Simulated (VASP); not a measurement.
As:

```
As
1.0
     3.81605    0.00000    0.00000
     0.00000    3.81605    0.00000
     0.00000    0.00000   11.13524
As
8
Direct
  0.00000 0.00000 0.74262
  0.00000 0.00000 0.25738
  0.50000 0.50000 0.25738
  0.50000 0.50000 0.74262
  0.00000 0.00000 0.50000
  0.50000 0.50000 0.50000
  0.00000 0.50000 0.03984
  0.50000 0.00000 0.96016
```

The cell was generated, and may not be a known phase.

- Program: VASP 6.6.1
- Task: relaxation of cell and atoms
- Functional: PBE
- Potentials or basis: VASP PAW PBE potentials, release 64 (As)
- Cutoff: 600 eV
- k mesh: 10 × 10 × 4
- Occupations: gaussian, width 0.1 eV
- Spin: no spin polarisation

At the start: pressure 0.7 GPa; volume 20.27 Å³/atom.

Q: Where does the relaxation end?

A: Over 13 steps the energy falls by 2.7 meV/atom and the volume is 20.64 Å³/atom (+1.8 %); space group P4/nmm (No. 129, to 0.1 Å) before and after.

Step by step:
```
step  energy change (eV)  largest force (eV/Å)  pressure (GPa)  volume (Å³)
   1              0.0000                0.1076            0.71       162.15
   2             -0.0059                0.1176           -0.26       164.26
   3             -0.0059                0.1173           -0.24       164.20
   4             -0.0100                0.1063           -0.19       164.24
   5             -0.0178                0.0722           -0.02       164.37
   6             -0.0146                0.1035            0.44       164.59
   7             -0.0195                0.0528            0.14       164.45
   8             -0.0197                0.0433           -0.18       165.37
   9             -0.0208                0.0481           -0.04       164.93
  10             -0.0211                0.0348            0.05       164.79
  11             -0.0213                0.0240            0.12       164.67
  12             -0.0215                0.0155            0.04       164.85
  13             -0.0216                0.0042           -0.05       165.08
```

Final structure:
```cif
data_structure
_symmetry_space_group_name_H-M 'P 1'
_symmetry_Int_Tables_number 1
_cell_length_a 3.8158
_cell_length_b 3.8158
_cell_length_c 11.3378
_cell_angle_alpha 90.000
_cell_angle_beta 90.000
_cell_angle_gamma 90.000
_cell_volume 165.08
loop_
_atom_site_label
_atom_site_type_symbol
_atom_site_fract_x
_atom_site_fract_y
_atom_site_fract_z
_atom_site_occupancy
As1 As 0.00000 0.00000 0.73691 1
As2 As 0.00000 0.00000 0.26309 1
As3 As 0.50000 0.50000 0.26309 1
As4 As 0.50000 0.50000 0.73691 1
As5 As 0.00000 0.00000 0.50000 1
As6 As 0.50000 0.50000 0.50000 1
As7 As 0.00000 0.50000 0.03870 1
As8 As 0.50000 0.00000 0.96130 1
```

Time and hardware: the PBE cell relaxation behind this (8 atoms in its input) took 39 min on one MPI rank of Intel Xeon 8259CL. Command: `mpirun -np 1 vasp_std > vasp.out`. The host was shared, so the time is rough.
